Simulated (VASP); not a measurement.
# Fe (P6_3/mmc) in VASP: further runs, part 3 of 3

VASP 6.6.1. Earlier steps stand in the parts before.

### 5 Single point, PBEsol (volume scaled by 1.04)

Input file INCAR:

```
ALGO = Normal ; EDIFF = 1E-7
ENCUT = 520 ; GGA = PS
ISIF = 2 ; ISMEAR = -1
LASPH = True ; LCHARG = False
LREAL = False ; LWAVE = False
NBANDS = 15 ; NELM = 80
PREC = Accurate ; SIGMA = 0.08
```

Input file KPOINTS:

```
k-points
0
Gamma
  17 17 10
```

Input file POSCAR:

```
Fe
1.0
    2.4661896480      0.0000000000      0.0000000000
   -1.2330948240      2.1357828857      0.0000000000
    0.0000000000      0.0000000000      3.8924920371
Fe
2
Direct
    0.3333333333      0.6666666667      0.2500000000
    0.6666666667      0.3333333333      0.7500000000
```

Potentials or basis: VASP PAW PBE potentials, release 64 (Fe).

On the command line:

```sh
> cat potpaw_PBE.64/Fe/POTCAR > POTCAR
> mpirun -np 1 vasp_std > vasp.out
```

OUTCAR:

```text
EDIFF = 1E-7
   ENCUT = 520
   GGA = PS
   ISIF = 2
   ISMEAR = -1
   LASPH = True
   LREAL = False
   NELM = 80
   PREC = Accurate

 ion  position               nearest neighbor table
   1  0.333  0.667  0.250-   2 2.41   2 2.41   2 2.41   2 2.41   2 2.41   2 2.41
   2  0.667  0.333  0.750-   1 2.41   1 2.41   1 2.41   1 2.41   1 2.41   1 2.41

  LATTYP: Found a hexagonal cell.
 ALAT       =     2.4661896480
 C/A-ratio  =     1.5783425416

  Lattice vectors:

 A1 = (   2.4661896480,   0.0000000000,   0.0000000000)
 A2 = (  -1.2330948240,   2.1357828857,   0.0000000000)
 A3 = (   0.0000000000,   0.0000000000,   3.8924920371)

Analysis of symmetry for initial positions (statically):
=====================================================================
 Subroutine PRICEL returns:
 Original cell was already a primitive cell.

 Routine SETGRP: Setting up the symmetry group for a
 hexagonal supercell.

 Subroutine GETGRP returns: Found 24 space group operations
 (whereof 12 operations were pure point group operations)
 out of a pool of 24 trial point group operations.

The static configuration has the point symmetry D_3d.
 The point group associated with its full space group is D_6h.

Analysis of symmetry for dynamics (positions and initial velocities):
=====================================================================
 Subroutine PRICEL returns:
 Original cell was already a primitive cell.

 Routine SETGRP: Setting up the symmetry group for a
 hexagonal supercell.

 Subroutine GETGRP returns: Found 24 space group operations
 (whereof 12 operations were pure point group operations)
 out of a pool of 24 trial point group operations.

The dynamic configuration has the point symmetry D_3d.
 The point group associated with its full space group is D_6h.

 Subroutine INISYM returns: Found 24 space group operations
 (whereof 12 operations are pure point group operations),
 and found     1 'primitive' translations

----------------------------------------------------------------------------------------

                                     Primitive cell

  volume of cell :      20.5027

  direct lattice vectors                    reciprocal lattice vectors
     2.466189648  0.000000000  0.000000000     0.405483820  0.234106193  0.000000000
    -1.233094824  2.135782886  0.000000000     0.000000000  0.468212386  0.000000000
     0.000000000  0.000000000  3.892492037     0.000000000  0.000000000  0.256904829

  length of vectors
     2.466189648  2.466189648  3.892492037     0.468212386  0.468212386  0.256904829

  position of ions in fractional coordinates (direct lattice)
     0.333333333  0.666666667  0.250000000
     0.666666667  0.333333333  0.750000000

  ion indices of the primitive-cell ions
   primitive index   ion index
                 1           1
                 2           2

----------------------------------------------------------------------------------------

 KPOINTS: k-points

Automatic generation of k-mesh.
 Grid dimensions read from file:
 generate k-points for:   17   17   10

 Generating k-lattice:

  Cartesian coordinates                     Fractional coordinates (reciprocal lattice)
     0.023851989  0.013770953  0.000000000     0.058823529  0.000000000  0.000000000
     0.000000000  0.027541905  0.000000000     0.000000000  0.058823529  0.000000000
     0.000000000  0.000000000  0.025690483     0.000000000  0.000000000  0.100000000

  Length of vectors
     0.027541905  0.027541905  0.025690483

  Shift w.r.t. Gamma in fractional coordinates (k-lattice)
     0.000000000  0.000000000  0.000000000

 Subroutine IBZKPT returns following result:
 ===========================================

 Found    198 irreducible k-points:

 Following reciprocal coordinates:
            Coordinates               Weight
  0.000000  0.000000  0.000000      1.000000
  0.058824  0.000000  0.000000      6.000000
  0.117647  0.000000  0.000000      6.000000
  0.176471  0.000000  0.000000      6.000000
  0.235294  0.000000  0.000000      6.000000
  0.294118  0.000000  0.000000      6.000000
[... 16 lines left out ...]
  0.411765  0.117647  0.000000     12.000000
  0.176471  0.176471  0.000000      6.000000
 [... further k-points ...]
   k-points           NKPTS =    198   k-points in BZ     NKDIM =    198   number of bands    NBANDS=     15
   number of dos      NEDOS =    301   number of ions     NIONS =      2
   total plane-waves  NPLWV =   9720
   dimension x,y,z NGX =    18 NGY =   18 NGZ =   30
   dimension x,y,z NGXF=    36 NGYF=   36 NGZF=   60
   ions per type =               2
   NGX,Y,Z   is equivalent  to a cutoff of  12.13, 12.13, 12.81 a.u.
   NGXF,Y,Z  is equivalent  to a cutoff of  24.27, 24.27, 25.63 a.u.
 SYSTEM =  unknown system
   PREC   = accura    normal or accurate (medium, high low for compatibility)
   ISTART =      0    job   : 0-new  1-cont  2-samecut
   ICHARG =      2    charge: 1-file 2-atom 10-const
   ISPIN  =      1    spin polarized calculation?
   LNONCOLLINEAR =      F non collinear calculations
   LSORBIT =      F    spin-orbit coupling
   LASPH  =      T    aspherical Exc in radial PAW
   ENCUT  =  520.0 eV  38.22 Ry    6.18 a.u.   4.59  4.59  7.24*2*pi/ulx,y,z
   NELM   =     80;   NELMIN=  2; NELMDL= -5     # of ELM steps
   EDIFF  = 0.1E-06   stopping-criterion for ELM
   LREAL  =      F    real-space projection
   EDIFFG = 0.1E-05   stopping-criterion for IOM
   NSW    =      0    number of steps for IOM
   IBRION =     -1    ionic relax: 0-MD 1-quasi-New 2-CG
   NFREE  =      0    steps in history (QN), initial steepest desc. (CG)
   ISIF   =      2    stress and relaxation
   ISYM   =      2    0-nonsym 1-usesym 2-fastsym
   POTIM  = 0.5000    time-step for ionic-motion
   TEBEG  =    0.0;   TEEND  =   0.0 temperature during run
   PSTRESS=    0.0 pullay stress
   NELECT =      16.0000    total number of electrons
   NUPDOWN=      -1.0000    fix difference up-down
   EMIN   =  10.00;   EMAX   =-10.00  energy-range for DOS
   EFERMI =   0.00;   METHOD = LEGACY
   ISMEAR =    -1;   SIGMA  =   0.08  broadening in eV -4-tet -1-fermi 0-gaus
   EFERMI_NEDOS =   21; number of points for ismear=-14 and -15
   IALGO  =     38    algorithm
   IMIX   =      4    mixing-type and parameters
     AMIX     =   0.40;   BMIX     =  1.00
     AMIX_MAG =   1.60;   BMIX_MAG =  1.00
  volume/ion in A,a.u.               =      10.25        69.18
  Fermi-wavevector in a.u.,A,eV,Ry     =   1.507224  2.848240 30.908673  2.271723
  Thomas-Fermi vector in A             =   2.617838
   LORBIT       =      0    0 simple, 1 ext, 2 COOP (PROOUT), +10 PAW based schemes
   GGA     = PS    functional components
   LHFCALC =     F    Hartree Fock is set to
   AEXX    =    0.0000 exact exchange contribution
   IVDW    =     0    specifies the selected vdW correction
   LEPSILON=     F    determine dielectric tensor
   LRPA    =     F    only Hartree local field effects (RPA)
 non-spin polarized calculation
  energy-cutoff  :      520.00
  volume of cell :       20.50
 maximum number of plane-waves:       573
   NGX =  9   NGY =  9   NGZ = 15

 number of electron      16.0000003 magnetization

 Free energy of the ion-electron system (eV)
  ---------------------------------------------------
  ext. energy  EPLUGINS =         0.00000000
  ---------------------------------------------------
  free energy    TOTEN  =       -17.85865693 eV

  energy without entropy =      -17.80234159  energy(sigma->0) =      -17.83049926

 E-fermi :   6.6756     XC(G=0): -13.9170

 val. band max:        6.6726406641   @ k =   0.2941   0.0000   0.0000
 cond. band min:       6.6758408806   @ k =   0.2941   0.0000   0.2000
 fundamental gap:      0.0032002165
 Fermi energy:         6.6756394762

 k-point     1 :       0.0000    0.0000    0.0000
  band No.  band energies     occupation
      1      -2.2488      2.00000
      2       1.7540      2.00000
      3       5.0314      2.00000
      4       5.0314      2.00000
      5       5.1680      2.00000
      6       5.4971      2.00000
      7       5.4971      2.00000
      8       5.8293      1.99995
      9       5.8293      1.99995
     10       7.2009      0.00281
     11       7.3856      0.00028
     12       7.3856      0.00028
     13      15.3862      0.00000
     14      28.4955      0.00000
[... 401 lines left out ...]
      2       3.0376      2.00000
      3       3.3675      2.00000
      4       3.5508      2.00000
      5       4.7963      2.00000
      6       5.1820      2.00000
      7       5.5654      2.00000
      8       6.2134      1.99383
      9       6.7840      0.41042
     10       7.3004      0.00081
     11       7.5976      0.00002
     12      13.9483      0.00000
     13      15.8396      0.00000
     14      19.9687      0.00000
     15      20.6833      0.00000

 [... further k-points ...]
[... 5 lines left out ...]
  --------------------------------------------------------------------------------------
  -------------------------------------------------------------------------------------
  Total       -1.6557679     -1.6557679     -1.6274855      0.0000000      0.0000000     -0.0000000
  in kB     -129.3894099   -129.3894099   -127.1792898      0.0000000      0.0000000     -0.0000000
  external PRESSURE =    -128.6527032 kB  Pullay stress =       0.0000000 kB

 VOLUME and BASIS-vectors are now :
 -----------------------------------------------------------------------------
  energy-cutoff  :      520.00
  volume of cell :       20.50
      direct lattice vectors                 reciprocal lattice vectors
     2.466189648  0.000000000  0.000000000     0.405483820  0.234106193  0.000000000
    -1.233094824  2.135782886  0.000000000     0.000000000  0.468212386  0.000000000
     0.000000000  0.000000000  3.892492037     0.000000000  0.000000000  0.256904829

 POSITION                                       TOTAL-FORCE (eV/Angst)
 -----------------------------------------------------------------------------------
     -0.00000      1.42386      0.97312         0.000000      0.000000      0.000000
      1.23309      0.71193      2.91937        -0.000000     -0.000000      0.000000
 -----------------------------------------------------------------------------------
    total drift:                                0.000000     -0.000000     -0.000000

  FREE ENERGIE OF THE ION-ELECTRON SYSTEM (eV)
  ---------------------------------------------------
  free  energy   TOTEN  =       -17.8586569310 eV

  energy  without entropy=      -17.8023415944  energy(sigma->0) =      -17.83049926
```

Wall time 34 s (1 thread of AMD EPYC 9R14 (Zen 4), shared host); peak memory 0.14 GiB.

What came out:

```yaml
Free_energy: -17.8587 eV
Pressure: -12.9 GPa
Band_gap_on_the_k_mesh: zero (band 8 reaches 7.50 eV, above the bottom of band 9 at 5.69 eV)
```

Stress tensor (GPa, compression positive):
```
-12.94   0.00   0.00
  0.00 -12.94   0.00
  0.00   0.00 -12.72
```

Levels at points of the mesh, in eV from the Fermi level:
```tsv
k point	band 6	band 7	band 8	band 9	band 10	band 11
(0.00, 0.00, 0.00)	-1.18	-1.18	-0.85	-0.85	0.53	0.71
(0.00, 0.00, 0.50)	-1.76	-1.76	-1.76	0.32	0.32	0.32
```

Caveat: the PAW data sets were made with another functional, which shifts forces and pressure a little; the run has no spin polarisation.

### 6 Single point, PBEsol (volume scaled by 1.06)

Input file INCAR:

```
SYSTEM = Fe
  PREC = Accurate
  ENCUT = 520
  EDIFF = 1E-6
  ISMEAR = -1
  SIGMA = 0.08
  LREAL = .FALSE.
  LASPH = .TRUE.
  NELM = 100
  ALGO = Normal
  ISIF = 2
  LWAVE = .FALSE.
  LCHARG = .FALSE.
  GGA = PS
  NBANDS = 15
```

Input file KPOINTS:

```
Automatic mesh
0
G
  17 17 10
  0 0 0
```

Input file POSCAR:

```
Fe
1.0
    2.4818982858      0.0000000000      0.0000000000
   -1.2409491429      2.1493869651      0.0000000000
    0.0000000000      0.0000000000      3.9172856485
Fe
2
Direct
    0.3333333333      0.6666666667      0.2500000000
    0.6666666667      0.3333333333      0.7500000000
```

Potentials or basis: VASP PAW PBE potentials, release 64 (Fe).

On the command line:

```sh
> cat potpaw_PBE.64/Fe/POTCAR > POTCAR
> mpirun -np 1 vasp_std > vasp.out
```

Run time: 32 s. Hardware: 1 thread of AMD EPYC 9R14 (Zen 4), shared host; peak memory 0.13 GiB.

Results (log left out):

| Quantity | Value |
| --- | --- |
| Free energy | -17.8211 eV |
| Pressure | -17.6 GPa |
| Band gap on the k mesh | zero (band 8 reaches 7.26 eV, above the bottom of band 9 at 5.51 eV) |

Levels at points of the mesh, in eV from the Fermi level:
```csv
k point,band 6,band 7,band 8,band 9,band 10,band 11
"(0.00, 0.00, 0.00)",-1.15,-1.15,-0.82,-0.82,0.52,0.69
"(0.00, 0.00, 0.50)",-1.71,-1.71,-1.71,0.31,0.31,0.31
```

Caveat: the PAW data sets were made with another functional, which shifts forces and pressure a little; the run has no spin polarisation. Spin polarisation is off, so any magnetic state and its effect on volume and gap are missing.

### 7 Summary

```csv
cell,gap on the mesh (eV),pressure (GPa)
"a = 2.418, b = 2.418, c = 3.816 Å, angles 90.0, 90.0, 120.0°, 2 atoms",none,5.0
"a = 2.442, b = 2.442, c = 3.855 Å, angles 90.0, 90.0, 120.0°, 2 atoms",none,-4.7
"a = 2.450, b = 2.450, c = 3.867 Å, angles 90.0, 90.0, 120.0°, 2 atoms",none,-7.6
"a = 2.466, b = 2.466, c = 3.892 Å, angles 90.0, 90.0, 120.0°, 2 atoms",none,-12.9
"a = 2.482, b = 2.482, c = 3.917 Å, angles 90.0, 90.0, 120.0°, 2 atoms",none,-17.6
```

Alike in all rows: task single point; level PBEsol; potentials or basis VASP PAW PBE potentials, release 64 (Fe); no spin polarisation; k mesh 17 × 17 × 10; cutoff (eV) 520; smearing fermi-dirac 0.08 eV.

Caveats: the PAW data sets were made with another functional, which shifts forces and pressure a little; the run has no spin polarisation.

Absolute energies hang on the potentials; compare differences alone.
